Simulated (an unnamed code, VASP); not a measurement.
**WS2: VASP beside the unnamed code**

```
S W
1.0
     3.12147    0.00000    0.00000
    -1.56073    2.70327    0.00000
     0.00000    0.00000   21.14200
S W
2 1
Cartesian
  1.5607 0.9011 9.0000
  1.5607 0.9011 12.1420
  0.0000 1.8022 10.5710
```

Alike in both runs: task relaxation of the atoms; functional PBEsol; k mesh 12 × 12 × 1; occupations gaussian, width 0.02 eV; no spin polarisation.

|  | VASP | unnamed code |
| --- | --- | --- |
| version | VASP 6.6.1 | unnamed code |
| potentials or method | VASP PAW PBE potentials, release 64 (S, W_sv) | scalar-relativistic, plane waves, PAW |
| plane-wave cutoff (eV) | 520 | 420 |
| valence electrons in the cell | 26 | 26 |

```tsv
	VASP	unnamed code	unnamed code less VASP
gap on the k mesh at the Fermi level, each at its own relaxed structure (eV)	1.97	1.98	+0.004
```

VASP's potentials were made for PBE, not for PBEsol. The unnamed code's warnings: slab cell height set.

Spin-orbit coupling is off throughout.

Run times:

|  | VASP | unnamed code |
| --- | --- | --- |
| wall time | not given | 4.9 s |
| run on | 1 core | 8 threads |
| processor | Intel Xeon 8481C | Intel Xeon Platinum 8259CL (Skylake/Cascade Lake) |
| launch command | `mpirun -np 1 vasp_std > vasp.out` | `dft run input.yaml --threads 8 --pin off --max-ram 24576MiB --backend cpu --events-out ev --progress --plain --runs-dir out` |

Each run was timed once on a shared host, so it is rough. The unnamed code's time covers its whole relaxation, of 4 steps. The unnamed code was a development build. These times show the scale of the cost.
